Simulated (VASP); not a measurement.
Wanted: the native input for a VASP 6.6.1 run.

| Item | Value |
| --- | --- |
| Task | single point |
| Functional | revPBE |
| Potentials or basis | VASP PAW PBE potentials, release 64 (Mn_pv) |
| Cutoff | 520 eV |
| k mesh | 17 × 17 × 17 |
| Occupations | fermi-dirac, width 0.1 eV |
| Spin | no spin polarisation |
| Dipole correction | no |
| Further INCAR settings | ALGO = Normal; EDIFF = 1e-06; NBANDS = 12 |

The structure of Mn lies in POSCAR:

```
Mn
1.0
    0.0000000000      1.7122131068      1.7122131068
    1.7122131068      0.0000000000      1.7122131068
    1.7122131068      1.7122131068      0.0000000000
Mn
1
Direct
    0.0000000000      0.0000000000      0.0000000000
```

This cell differs from its parent crystal: volume scaled by 0.92.

One way to write it, as run:

INCAR

```
  PREC = Accurate
  ENCUT = 520
  EDIFF = 1E-6
  ISMEAR = -1
  SIGMA = 0.1
  LREAL = False
  LASPH = True
  NELM = 100
  ALGO = Normal
  ISIF = 2
  LWAVE = False
  LCHARG = False
  GGA = RE
  NBANDS = 12
```

KPOINTS

```
Automatic mesh
0
Gamma
  17 17 17
```

Potentials or basis: VASP PAW PBE potentials, release 64 (Mn_pv).

Run with:

```console
$ cat potpaw_PBE.64/Mn_pv/POTCAR > POTCAR
$ mpirun -np 1 vasp_std > vasp.out
```

Results of the run:

| Item | Value |
| --- | --- |
| Pressure | 26.9 GPa |

Caveat: the PAW data sets were made with another functional, which shifts forces and pressure a little; the run has no spin polarisation.

Run time: 23 s on 1 thread of Intel(R) Xeon(R) Platinum 8175M CPU @ 2.50GHz (Skylake/Cascade Lake), with other jobs on the host, peak memory 0.13 GiB.
